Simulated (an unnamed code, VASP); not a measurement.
## Two plane-wave programs on SrTi2O4

INCAR

```
SYSTEM = SrTi2O4
ALGO = Normal
EDIFF = 1E-6
EDIFFG = -0.08
ENCUT = 600
GGA = PE
IBRION = 2
ISIF = 3
ISMEAR = 0
ISPIN = 2
LASPH = .TRUE.
LCHARG = .FALSE.
LMAXMIX = 4
LORBIT = 11
LREAL = .FALSE.
LWAVE = .FALSE.
MAGMOM = 0 0 1 1 1 1 0 0 0 0 0 0 0 0
NELM = 150
NSW = 36
PREC = Accurate
SIGMA = 0.15
```

KPOINTS

```
k-points
0
G
  4 4 1
  0 0 0
```

The input POSCAR:

```
SrTi2O4
1.0
    1.5850000000     -5.2500000000      0.0000000000
    1.5850000000      5.2500000000      0.0000000000
    0.0000000000      0.0000000000     10.8500000000
Sr Ti O
2 4 8
Direct
    0.3880000000      0.6120000000      0.2500000000
    0.6120000000      0.3880000000      0.7500000000
    0.8670000000      0.1330000000      0.9300000000
    0.8670000000      0.1330000000      0.5700000000
    0.1330000000      0.8670000000      0.4300000000
    0.1330000000      0.8670000000      0.0700000000
    0.9500000000      0.0500000000      0.7500000000
    0.2350000000      0.7650000000      0.8850000000
    0.2350000000      0.7650000000      0.6150000000
    0.0500000000      0.9500000000      0.2500000000
    0.7650000000      0.2350000000      0.3850000000
    0.7650000000      0.2350000000      0.1150000000
    0.5000000000      0.5000000000      0.0000000000
    0.5000000000      0.5000000000      0.5000000000
```

Input for the unnamed code:

```yaml
crystal:
  lattice:
    - [1.585, -5.25, 0.0]
    - [1.585, 5.25, 0.0]
    - [0.0, 0.0, 10.85]
  atoms:
    - { symbol: Sr, position: [0.388, 0.612, 0.25] }
    - { symbol: Sr, position: [0.612, 0.388, 0.75] }
    - { symbol: Ti, position: [0.867, 0.133, 0.93], spin: 1.0 }
    - { symbol: Ti, position: [0.867, 0.133, 0.57], spin: 1.0 }
    - { symbol: Ti, position: [0.133, 0.867, 0.43], spin: 1.0 }
    - { symbol: Ti, position: [0.133, 0.867, 0.07], spin: 1.0 }
    - { symbol: O, position: [0.95, 0.05, 0.75] }
    - { symbol: O, position: [0.235, 0.765, 0.885] }
    - { symbol: O, position: [0.235, 0.765, 0.615] }
    - { symbol: O, position: [0.05, 0.95, 0.25] }
    - { symbol: O, position: [0.765, 0.235, 0.385] }
    - { symbol: O, position: [0.765, 0.235, 0.115] }
    - { symbol: O, position: [0.5, 0.5, 0.0] }
    - { symbol: O, position: [0.5, 0.5, 0.5] }
basis:
  ecutwfc: 420
kpoints:
  mp_grid: { grid: [4, 4, 1] }
hamiltonian:
  xc: pbe
scf:
  occupations: { method: gaussian, width: 0.15 }
  lower_state_search: "off"
output:
  forces: true
  stress: true
  eigenvalues: true
  populations: true
magnetization:
  spin_polarized: true
relax:
  adjacent_minimum: "off"
  f_tol: 0.08
  max_steps: 16
  cell: { stress_tol: 0.8 }
```

Alike in both runs: task relaxation of cell and atoms; functional PBE; k mesh 4 × 4 × 1; occupations gaussian, width 0.15 eV; collinear spin.

|  | VASP | unnamed code |
| --- | --- | --- |
| version | VASP 6.6.1 | unnamed code |
| potentials or method | VASP PAW PBE potentials, release 64 (Sr_sv, Ti_sv, O) | scalar-relativistic, plane waves, PAW |
| plane-wave cutoff (eV) | 600 | 420 |
| valence electrons in the cell | 116 | 116 |

The unnamed code gave:

* gap on the k mesh at the Fermi level, each at its own relaxed structure (eV): none
* net moment per atom (μB): 0.00
* relaxed volume (Å³/atom): 11.60
* relaxed length of the cell vector where the two differ most in proportion (Å): 5.199

Q: What did VASP give for the same quantities?

A: gap on the k mesh at the Fermi level, each at its own relaxed structure (eV): none; net moment per atom (μB): 0.00; relaxed volume (Å³/atom): 11.62; relaxed length of the cell vector where the two differ most in proportion (Å): 5.193.

A gap of «none» marks a metal or a gap that the smearing closes. The unnamed code's warnings: seeded moment not kept.

The k mesh is coarse, so the values compare programs but aren't converged.

Cost of the runs:

|  | unnamed code | VASP |
| --- | --- | --- |
| wall time | 100 s | not given |
| run on | 1 thread | 1 core |
| processor | Intel Xeon 6975P-C (Granite Rapids) | virtual AMD Turin |
| launch command | `dft run input.yaml --threads 1 --pin off --max-ram 2560MiB --backend cpu --events-out ev --progress --plain --runs-dir out` | `mpirun -np 1 vasp_std > vasp.out` |

Each time is that of a single run on a host shared with other jobs, which can slow it. The unnamed code's time covers its whole relaxation, of 7 steps. The unnamed code was a development build.
